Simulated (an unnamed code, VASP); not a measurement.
**WS2: VASP beside the unnamed code**

```xyz
3
Lattice="1.5790 0.9116 6.1633 -1.5790 0.9116 6.1633 0.0000 -1.8233 6.1633" Properties=species:S:1:pos:R:3 pbc="T T T"
W     0.0000    0.0000    0.0000
S     0.0000    0.0000   13.8730
S     0.0000    0.0000   10.7427
```

Alike in both runs: task single point; functional PBEsol; k mesh 12 × 12 × 12; occupations gaussian, width 0.05 eV; no spin polarisation.

```csv
,VASP,unnamed code
version,VASP 6.6.1,unnamed code
potentials or method,"VASP PAW PBE potentials, release 64 (W_sv, S)","scalar-relativistic, plane waves, PAW"
plane-wave cutoff (eV),520,650
valence electrons in the cell,26,26
```

The unnamed code gave:

| Property | Result |
| --- | --- |
| gap on the k mesh at the Fermi level (eV) | 0.97 |
| least direct gap on the mesh (eV) | 1.89 |
| pressure (GPa) | -0.6 |
| traceless stress, the component that is largest in VASP (GPa) | 0.69 |
| rms of the force components (eV/Å) | 0.247 |

Question: What did VASP give for the same quantities?

Answer: gap on the k mesh at the Fermi level (eV): 0.99; least direct gap on the mesh (eV): 1.89; pressure (GPa): -0.5; traceless stress, the component that is largest in VASP (GPa): 0.72; rms of the force components (eV/Å): 0.247.

VASP's potentials were made for PBE, not for PBEsol. Atom by atom the forces differ by 0.010 eV/Å (rms over components). The functional is the same, so the differences come from potentials, cutoffs and numerics.

Spin-orbit coupling is off throughout.

Cost of the runs:

- unnamed code: 50 s of wall time on 1 thread of an Arm Neoverse V1, started by `dft run input.yaml --threads 1 --pin off --max-ram 2560MiB --backend cpu --events-out ev --progress --plain --runs-dir out`.

Each run was timed once on a shared host, so it is rough. A time includes anything else that the run computed. The unnamed code was a development build. These times show the scale of the cost.
